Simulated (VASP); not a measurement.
# Ge (P6_3/mmc) in VASP: notebook

The runs below take Ge through relaxation of cell and atoms, single point, with PBEsol, B3LYP.

Program: VASP 6.6.1. These are calculated values, not measurements. Logs are shortened: lines on timing, memory, paths and dates and some standing lists are left out, and cuts for length are marked.

### 1 The cell of the first run

Symmetry: P6_3/mmc, No. 194, hexagonal system. The conventional cell has a = 3.998 Å, b = 3.998 Å, c = 6.599 Å, α = 90.00°, β = 90.00°, γ = 120.00°. Ge (site symmetry 3m) has 4 Ge at 2.45 to 2.47 Å within 3.2 Å.

This isn't the form of Ge at room conditions, which is diamond.

### 2 Relaxation of cell and atoms, PBEsol, target pressure 30 GPa, at which the enthalpy is minimised

The input, INCAR:

```
PREC = Accurate
ENCUT = 600
EDIFF = 1E-6
ISMEAR = -1
SIGMA = 0.05
LREAL = F
LASPH = T
NELM = 60
ALGO = Normal
ISIF = 3
LWAVE = F
LCHARG = F
GGA = PS
IBRION = 2
NSW = 80
EDIFFG = -0.01
PSTRESS = 300.0
```

The input, KPOINTS:

```
regular mesh
0
Gamma
  8 8 4
```

The input, POSCAR:

```
Ge
1.0
    3.9975858431      0.0000000000      0.0000000000
   -1.9987929216      3.4620108940      0.0000000000
    0.0000000000      0.0000000000      6.5993779500
Ge
4
Direct
    0.3333333333      0.6666666667      0.9370987500
    0.6666666667      0.3333333333      0.4370987500
    0.3333333333      0.6666666667      0.5629012500
    0.6666666667      0.3333333333      0.0629012500
```

Potentials or basis: VASP PAW PBE potentials, release 64 (Ge_d).

On the command line:

```
$ cat potpaw_PBE.64/Ge_d/POTCAR > POTCAR
$ mpirun -np 1 vasp_std > vasp.out
```

OUTCAR:

```text
PREC = Accurate
   ENCUT = 600
   EDIFF = 1E-6
   ISMEAR = -1
   LREAL = F
   LASPH = T
   NELM = 60
   ISIF = 3
   GGA = PS
   IBRION = 2
   NSW = 80
   EDIFFG = -0.01
   PSTRESS = 300.0

 ion  position               nearest neighbor table
   1  0.333  0.667  0.937-   4 2.45   4 2.45   4 2.45   3 2.47
   2  0.667  0.333  0.437-   3 2.45   3 2.45   3 2.45   4 2.47
   3  0.333  0.667  0.563-   2 2.45   2 2.45   2 2.45   1 2.47
   4  0.667  0.333  0.063-   1 2.45   1 2.45   1 2.45   2 2.47

  LATTYP: Found a hexagonal cell.
 ALAT       =     3.9975858431
 C/A-ratio  =     1.6508408347

  Lattice vectors:

 A1 = (   3.9975858431,   0.0000000000,   0.0000000000)
 A2 = (  -1.9987929216,   3.4620108940,   0.0000000000)
 A3 = (   0.0000000000,   0.0000000000,   6.5993779500)

Analysis of symmetry for initial positions (statically):
=====================================================================
 Subroutine PRICEL returns:
 Original cell was already a primitive cell.

 Routine SETGRP: Setting up the symmetry group for a
 hexagonal supercell.

 Subroutine GETGRP returns: Found 24 space group operations
 (whereof 12 operations were pure point group operations)
 out of a pool of 24 trial point group operations.

The static configuration has the point symmetry D_3d.
 The point group associated with its full space group is D_6h.

Analysis of symmetry for dynamics (positions and initial velocities):
=====================================================================
 Subroutine PRICEL returns:
 Original cell was already a primitive cell.

 Routine SETGRP: Setting up the symmetry group for a
 hexagonal supercell.

 Subroutine GETGRP returns: Found 24 space group operations
 (whereof 12 operations were pure point group operations)
 out of a pool of 24 trial point group operations.

The dynamic configuration has the point symmetry D_3d.
 The point group associated with its full space group is D_6h.

 Subroutine INISYM returns: Found 24 space group operations
 (whereof 12 operations are pure point group operations),
 and found     1 'primitive' translations

----------------------------------------------------------------------------------------

                                     Primitive cell

  volume of cell :      91.3333

  direct lattice vectors                    reciprocal lattice vectors
     3.997585843  0.000000000  0.000000000     0.250150976  0.144424733  0.000000000
    -1.998792922  3.462010894  0.000000000     0.000000000  0.288849467  0.000000000
     0.000000000  0.000000000  6.599377950     0.000000000  0.000000000  0.151529433

  length of vectors
     3.997585843  3.997585843  6.599377950     0.288849467  0.288849467  0.151529433

  position of ions in fractional coordinates (direct lattice)
     0.333333333  0.666666667  0.937098750
     0.666666667  0.333333333  0.437098750
     0.333333333  0.666666667  0.562901250
     0.666666667  0.333333333  0.062901250

  ion indices of the primitive-cell ions
   primitive index   ion index
                 1           1
                 2           2
                 3           3
                 4           4

----------------------------------------------------------------------------------------

 KPOINTS: regular mesh

Automatic generation of k-mesh.
 Grid dimensions read from file:
 generate k-points for:    8    8    4

 Generating k-lattice:

  Cartesian coordinates                     Fractional coordinates (reciprocal lattice)
     0.031268872  0.018053092  0.000000000     0.125000000 -0.000000000  0.000000000
     0.000000000  0.036106183  0.000000000     0.000000000  0.125000000  0.000000000
     0.000000000  0.000000000  0.037882358     0.000000000  0.000000000  0.250000000

  Length of vectors
     0.036106183  0.036106183  0.037882358

  Shift w.r.t. Gamma in fractional coordinates (k-lattice)
     0.000000000  0.000000000  0.000000000

 Subroutine IBZKPT returns following result:
 ===========================================

 Found     30 irreducible k-points:

 Following reciprocal coordinates:
            Coordinates               Weight
  0.000000  0.000000  0.000000      1.000000
  0.125000  0.000000  0.000000      6.000000
  0.250000  0.000000  0.000000      6.000000
  0.375000  0.000000  0.000000      6.000000
  0.500000  0.000000  0.000000      3.000000
  0.125000  0.125000  0.000000      6.000000
[... 16 lines left out ...]
  0.250000  0.000000  0.500000      6.000000
  0.375000  0.000000  0.500000      6.000000
 [... further k-points ...]
   k-points           NKPTS =     30   k-points in BZ     NKDIM =     30   number of bands    NBANDS=     33
   number of dos      NEDOS =    301   number of ions     NIONS =      4
   total plane-waves  NPLWV =  55296
   dimension x,y,z NGX =    32 NGY =   32 NGZ =   54
   dimension x,y,z NGXF=    64 NGYF=   64 NGZF=  108
   ions per type =               4
   NGX,Y,Z   is equivalent  to a cutoff of  13.31, 13.31, 13.60 a.u.
   NGXF,Y,Z  is equivalent  to a cutoff of  26.62, 26.62, 27.21 a.u.
 SYSTEM =  unknown system
   PREC   = accura    normal or accurate (medium, high low for compatibility)
   ISTART =      0    job   : 0-new  1-cont  2-samecut
   ICHARG =      2    charge: 1-file 2-atom 10-const
   ISPIN  =      1    spin polarized calculation?
   LNONCOLLINEAR =      F non collinear calculations
   LSORBIT =      F    spin-orbit coupling
   LASPH  =      T    aspherical Exc in radial PAW
   ENCUT  =  600.0 eV  44.10 Ry    6.64 a.u.   7.98  7.98 13.18*2*pi/ulx,y,z
   NELM   =     60;   NELMIN=  2; NELMDL= -5     # of ELM steps
   EDIFF  = 0.1E-05   stopping-criterion for ELM
   LREAL  =      F    real-space projection
   EDIFFG = -.1E-01   stopping-criterion for IOM
   NSW    =     80    number of steps for IOM
   IBRION =      2    ionic relax: 0-MD 1-quasi-New 2-CG
   NFREE  =      1    steps in history (QN), initial steepest desc. (CG)
   ISIF   =      3    stress and relaxation
   ISYM   =      2    0-nonsym 1-usesym 2-fastsym
   POTIM  = 0.5000    time-step for ionic-motion
   TEBEG  =    0.0;   TEEND  =   0.0 temperature during run
   PSTRESS=  300.0 pullay stress
   NELECT =      56.0000    total number of electrons
   NUPDOWN=      -1.0000    fix difference up-down
   EMIN   =  10.00;   EMAX   =-10.00  energy-range for DOS
   EFERMI =   0.00;   METHOD = LEGACY
   ISMEAR =    -1;   SIGMA  =   0.05  broadening in eV -4-tet -1-fermi 0-gaus
   EFERMI_NEDOS =   21; number of points for ismear=-14 and -15
   IALGO  =     38    algorithm
   IMIX   =      4    mixing-type and parameters
     AMIX     =   0.40;   BMIX     =  1.00
     AMIX_MAG =   1.60;   BMIX_MAG =  1.00
  volume/ion in A,a.u.               =      22.83       154.09
  Fermi-wavevector in a.u.,A,eV,Ry     =   1.390789  2.628209 26.317650  1.934293
  Thomas-Fermi vector in A             =   2.514690
   LORBIT       =      0    0 simple, 1 ext, 2 COOP (PROOUT), +10 PAW based schemes
   GGA     = PS    functional components
   LHFCALC =     F    Hartree Fock is set to
   AEXX    =    0.0000 exact exchange contribution
   IVDW    =     0    specifies the selected vdW correction
   LEPSILON=     F    determine dielectric tensor
   LRPA    =     F    only Hartree local field effects (RPA)
 conjugate gradient relaxation of ions
 non-spin polarized calculation
  energy-cutoff  :      600.00
  volume of cell :       91.33
 maximum number of plane-waves:      3070
 NGX is ok and might be reduce to    32

--------------------------------------- Ionic step        1  -------------------------------------------

 number of electron      55.9999987 magnetization

 Free energy of the ion-electron system (eV)
  ---------------------------------------------------
  ext. energy  EPLUGINS =         0.00000000
  ---------------------------------------------------
  free energy    TOTEN  =       -19.67775376 eV

  energy without entropy =      -19.67644781  energy(sigma->0) =      -19.67710078

------------------------ aborting loop because EDIFF is reached ----------------------------------------

  FORCE on cell =-STRESS in cart. coord.  units (eV):
  Direction    XX          YY          ZZ          XY          YZ          ZX
  --------------------------------------------------------------------------------------
  -------------------------------------------------------------------------------------
  Total       -0.0038699     -0.0038699     -0.1844950      0.0000000     -0.0000000      0.0000000
  in kB       -0.0678855     -0.0678855     -3.2364280      0.0000000     -0.0000000      0.0000000
  external PRESSURE =    -301.1240663 kB  Pullay stress =     300.0000000 kB
[... 25 lines left out ...]
  enthalpy is  TOTEN    =        -2.5760294009 eV   P V=       17.1017243574

--------------------------------------- Ionic step        2  -------------------------------------------

 number of electron      55.9999999 magnetization

 E-fermi :  13.8705     XC(G=0): -13.8897

 val. band max:       13.7310088822   @ k =   0.1250   0.0000   0.0000
 cond. band min:      13.9044423578   @ k =   0.2500   0.2500   0.0000
 fundamental gap:      0.1734334757
 Fermi energy:        13.8705150148

 k-point     1 :       0.0000    0.0000    0.0000
  band No.  band energies     occupation
      1     -13.3505      2.00000
      2     -13.3505      2.00000
      3     -13.1780      2.00000
      4     -13.1373      2.00000
      5     -13.1345      2.00000
      6     -13.1345      2.00000
[... 926 lines left out ...]
  FREE ENERGIE OF THE ION-ELECTRON SYSTEM (eV)
  ---------------------------------------------------
  free  energy   TOTEN  =       -18.5840234622 eV

  energy  without entropy=      -18.5820762296  energy(sigma->0) =      -18.58304985

  enthalpy is  TOTEN    =        -4.8295138280 eV   P V=       13.7545096342

[... ionic steps 4 to 12 ...]

--------------------------------------- Ionic step       13  -------------------------------------------

 number of electron      56.0000002 magnetization

------------------------ aborting loop because EDIFF is reached ----------------------------------------

  FORCE on cell =-STRESS in cart. coord.  units (eV):
  Direction    XX          YY          ZZ          XY          YZ          ZX
  --------------------------------------------------------------------------------------
  -------------------------------------------------------------------------------------
  Total       13.3596696     13.3596696     13.3622204     -0.0000000      0.0000000      0.0000000
  in kB      301.0354655    301.0354655    301.0929434     -0.0000000      0.0000000      0.0000000
  external PRESSURE =       1.0546248 kB  Pullay stress =     300.0000000 kB
[... 65 lines left out ...]
  enthalpy is  TOTEN    =        -4.8739638403 eV   P V=       13.3190767311

--------------------------------------- Ionic step       15  -------------------------------------------

 number of electron      56.0000002 magnetization

 Free energy of the ion-electron system (eV)
  ---------------------------------------------------
  ext. energy  EPLUGINS =         0.00000000
  ---------------------------------------------------
  free energy    TOTEN  =       -18.19899924 eV

  energy without entropy =      -18.19704540  energy(sigma->0) =      -18.19802232

 E-fermi :   7.7353     XC(G=0): -11.3258

 val. band max:        7.3779434295   @ k =   0.1250   0.0000   0.0000
 cond. band min:       7.7444889954   @ k =   0.5000   0.0000   0.0000
 fundamental gap:      0.3665455659
 Fermi energy:         7.7352996244

 k-point     1 :       0.0000    0.0000    0.0000
  band No.  band energies     occupation
      1     -17.8382      2.00000
      2     -17.8382      2.00000
      3     -17.7640      2.00000
      4     -17.7607      2.00000
      5     -17.7607      2.00000
      6     -17.7556      2.00000
[... 886 lines left out ...]
  FREE ENERGIE OF THE ION-ELECTRON SYSTEM (eV)
  ---------------------------------------------------
  free  energy   TOTEN  =       -18.1989992429 eV

  energy  without entropy=      -18.1970453963  energy(sigma->0) =      -18.19802232

  enthalpy is  TOTEN    =        -4.8740374042 eV   P V=       13.3249618387

 reached required accuracy - stopping structural energy minimisation
```

It took 4.9 min on 1 thread of Intel Xeon 6975P-C (Granite Rapids), shared host; peak memory 0.28 GiB.

Results:

```
Free energy                                                : -18.1990 eV
Relaxed volume                                             : 17.79 Å³/atom
Relaxed cell                                               : a = 3.672 Å, b = 3.672 Å, c = 6.094 Å, α = 90.00°, β = 90.00°, γ = 120.00°
Space group after relaxing (to 0.1 Å)                      : P6_3/mmc (No. 194)
Energy change on relaxing (the run minimises the enthalpy) : +369.7 meV/atom
Ionic steps                                                : 15
Pressure after relaxing                                    : 29.9 GPa
Largest force after relaxing                               : 0.003 eV/Å
Band gap on the k mesh                                     : zero (bands 28 and 29 overlap by 0.11 eV)
```

Forces in eV/Å, atoms in the order of the input:
```
Ge   0.000  0.000 -0.003
Ge   0.000  0.000 -0.003
Ge   0.000  0.000  0.003
Ge   0.000  0.000  0.003
```

Step by step:
```tsv
step	energy change (eV)	largest force (eV/Å)	pressure (GPa)	volume (Å³)
1	0.0000	0.0046	-0.11	91.33
2	17.1838	0.7057	228.30	45.54
3	1.0937	0.0997	24.42	73.46
4	1.3206	0.1108	27.52	72.06
5	1.5110	0.1195	30.28	71.00
6	1.4413	0.1164	29.43	71.38
7	1.4437	0.0443	29.33	71.36
8	1.4432	0.0222	29.39	71.36
9	1.4931	0.0134	30.06	71.09
10	1.5079	0.0233	30.57	71.01
11	1.4975	0.0175	30.16	71.07
12	1.4995	0.0173	30.25	71.06
13	1.4903	0.0304	30.11	71.10
14	1.4847	0.0381	30.01	71.13
15	1.4788	0.0031	29.94	71.16
```

Final structure:
```
Ge
1.0
     3.67197    0.00000    0.00000
    -1.83598    3.18002    0.00000
     0.00000    0.00000    6.09434
Ge
4
Direct
  0.33333 0.66667 0.93594
  0.66667 0.33333 0.43594
  0.33333 0.66667 0.56406
  0.66667 0.33333 0.06406
```

Levels at points of the mesh, in eV from the Fermi level:
| k point | band 26 | band 27 | band 28 | band 29 | band 30 | band 31 |
| --- | --- | --- | --- | --- | --- | --- |
| (0.00, 0.00, 0.00) | -0.45 | 0.12 | 0.12 | 0.56 | 1.99 | 2.05 |
| (0.50, 0.00, 0.00) | -4.17 | -4.09 | -1.99 | 0.01 | 2.22 | 3.21 |
| (0.00, 0.00, 0.50) | -1.23 | -1.23 | -1.23 | 1.45 | 1.45 | 3.39 |
| (0.50, 0.00, 0.50) | -3.45 | -3.31 | -3.31 | 0.43 | 0.43 | 1.63 |

Caveat: the cell is relaxed towards a set pressure, so the run minimises the enthalpy, not the energy; the volume moved by over 15 % at a fixed basis, so the end points are rough; semilocal functionals underestimate gaps, and a narrow one can read as zero; the PAW data sets were made with another functional, which shifts forces and pressure a little.

(Continued in part 2 of 2.)

The gap in the log of VASP goes by the Fermi energy; the results here count the filled bands.